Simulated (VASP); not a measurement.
Si8BO16 (a cell with a defect): single point with PBE

The system is Si8BO16 (a cell with a defect).

```
CELL_PARAMETERS angstrom
0.00000 5.08139 7.09441
5.08139 0.00000 7.09441
5.08139 5.08139 0.00000
ATOMIC_POSITIONS crystal
Si 0.26269 0.24857 0.47881
Si 0.73728 0.74915 0.98674
Si 0.10272 0.64441 0.13047
Si 0.59408 0.15210 0.64424
Si 0.40195 0.85694 0.38550
Si 0.90227 0.36062 0.86505
Si 0.99306 0.01701 0.25160
Si 0.50658 0.50444 0.77026
O 0.12583 0.23323 0.71229
O 0.56300 0.74407 0.19182
O 0.50145 0.37895 0.65815
O 0.00309 0.87366 0.16088
O 0.48829 0.16672 0.49536
O 0.93550 0.66660 0.06024
O 0.18099 0.88719 0.39453
O 0.73350 0.35705 0.82930
O 0.94327 0.23382 0.10650
O 0.47607 0.71399 0.60281
O 0.31948 0.09324 0.35138
O 0.81311 0.59849 0.84310
O 0.32969 0.55643 0.98007
O 0.84802 0.04032 0.50233
O 0.13491 0.48851 0.35767
O 0.61359 0.99218 0.86341
B 0.02877 0.91915 0.60456
```

```json
{"Program": "VASP 6.6.1", "Task": "single point", "Functional": "PBE", "Potentials or basis": "VASP PAW PBE potentials, release 64 (Si, O, B)", "Cutoff": "520 eV", "k mesh": "1 × 1 × 1", "Occupations": "fermi-dirac, width 0.01 eV", "Spin": "no spin polarisation", "Dipole correction": "no", "Charge": "1", "Further INCAR settings": "ALGO = Normal; EDIFF = 1e-06; NBANDS = 84; NELECT = 130.0"}
```

```yaml
Largest_force: 0.173 eV/Å
```

Forces on the atoms (eV/Å):
```
Si  -0.023 -0.002  0.027
Si   0.015  0.028 -0.019
Si   0.016 -0.038  0.006
Si  -0.004 -0.038 -0.015
Si  -0.040 -0.005  0.047
Si  -0.003  0.021  0.004
Si  -0.066 -0.099  0.004
Si   0.003  0.047 -0.009
O    0.002  0.000 -0.011
O    0.015 -0.003  0.016
O    0.009  0.018  0.012
O   -0.051 -0.040  0.005
O    0.006 -0.012 -0.009
O   -0.028 -0.028 -0.001
O    0.092  0.136 -0.055
O   -0.022  0.008 -0.012
O   -0.007 -0.015  0.006
O    0.009 -0.021 -0.048
O    0.016  0.014 -0.001
O    0.008 -0.010  0.011
O   -0.028 -0.020  0.002
O    0.093  0.127 -0.030
O    0.003 -0.005  0.004
O   -0.014  0.005  0.017
B    0.000 -0.067  0.049
```

Levels at points of the mesh, in eV from the Fermi level:
```
           k point  band 63  band 64  band 65  band 66  band 67  band 68
(0.00, 0.00, 0.00)    -2.90    -2.72    -0.27     2.87     3.18     4.61
```

Wall time 2.1 min on 1 thread of Intel Xeon 8481C (shared host), peak memory 0.56 GiB.

Caveat: the k points lie up to 0.98 Å⁻¹ apart, too coarse for converged energies, forces and pressures; the cell carries a net charge on a neutralising background, which shifts energy and pressure; the cell is charged against a uniform background, so pressure and absolute levels hang on convention.
